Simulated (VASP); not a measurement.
Write the native input for VASP 6.6.1 that does the following.

| Quantity | Value |
| --- | --- |
| Task | single point |
| Functional | PBE |
| Potentials or basis | VASP PAW PBE potentials, release 64 (F, H) |
| Cutoff | 520 eV |
| k mesh | 1 × 1 × 1 |
| Occupations | gaussian, width 0.01 eV |
| Spin | no spin polarisation |
| Dipole correction | no |
| Further INCAR settings | ALGO = Normal; EDIFF = 1e-06; NBANDS = 11 |

The structure of FH lies in POSCAR:

```
HF
1.0
   11.0000000000      0.0000000000      0.0000000000
    0.0000000000     11.5000000000      0.0000000000
    0.0000000000      0.0000000000     12.0000000000
F H
1 1
Direct
    0.5000000000      0.5000000000      0.5388333638
    0.5000000000      0.5000000000      0.4611666362
```

These files were run (other wordings do the same):

INCAR

```
SYSTEM = HF
  ALGO = Normal
  EDIFF = 1E-6
  ENCUT = 520
  GGA = PE
  ISIF = 2
  ISMEAR = 0
  LASPH = .True.
  LCHARG = .False.
  LREAL = .False.
  LWAVE = .False.
  NBANDS = 11
  NELM = 80
  PREC = Accurate
  SIGMA = 0.01
```

KPOINTS

```
k-points
0
Gamma
  1 1 1
  0 0 0
```

Potentials or basis: VASP PAW PBE potentials, release 64 (F, H).

The run is started by

```sh
$ cat potpaw_PBE.64/F/POTCAR potpaw_PBE.64/H/POTCAR > POTCAR
$ mpirun -np 1 vasp_gam > vasp.out
```

It gave:

```
Largest force                   : 0.327 eV/Å
Gap between the frontier levels : 8.53 eV
```

Run time: 73 s on 1 thread of AMD EPYC 7R13 Processor (Zen 3), with other jobs on the host, peak memory 1.1 GiB.
